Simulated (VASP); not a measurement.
Here is a VASP 6.6.1 calculation.

INCAR

```
SYSTEM = MgO
  PREC = Accurate
  ENCUT = 600
  EDIFF = 1E-6
  ISMEAR = 0
  SIGMA = 0.02
  LREAL = .FALSE.
  LASPH = .TRUE.
  NELM = 120
  ALGO = Normal
  ISIF = 2
  LWAVE = .FALSE.
  LCHARG = .TRUE.
  LELF = .TRUE.
  LVHAR = .TRUE.
  NBANDS = 11
  GGA_COMPAT = .FALSE.
```

The input KPOINTS:

```
Automatic mesh
0
G
  8 8 8
  0 0 0
```

The input POSCAR:

```
MgO
1.0
    0.0166426163      2.0761663841      2.0595237678
    2.0761663841      0.0166426163      2.0595237678
    2.0928090005      2.0928090005      0.0000000001
Mg O
1 1
Direct
    0.0000000000      0.0000000000      0.0000000000
    0.5000000000      0.5000000000      0.5000000000
```

Potentials or basis: VASP PAW LDA potentials, release 64 (Mg, O).

Command:

```bash
$ cat potpaw_LDA.64/Mg/POTCAR potpaw_LDA.64/O/POTCAR > POTCAR
$ mpirun -np 1 vasp_std > vasp.out
```

**Question.** Estimate the pressure.

**Answer.** 0.4 GPa.

**Question.** Predict the band gap on the k mesh.

**Answer.** 5.10 eV.

Stress tensor (GPa, compression positive):
```
-0.28 -2.49  0.00
-2.49 -0.28  0.00
 0.00  0.00  1.70
```

Caveat: the cell differs from its parent crystal (strained cell).

Timing: the LDA single point behind this (2 atoms in its input) took 10 s (wall time) on one MPI rank of Intel Xeon Platinum 8259CL (Skylake/Cascade Lake). The host was shared with other jobs, which can slow a run.
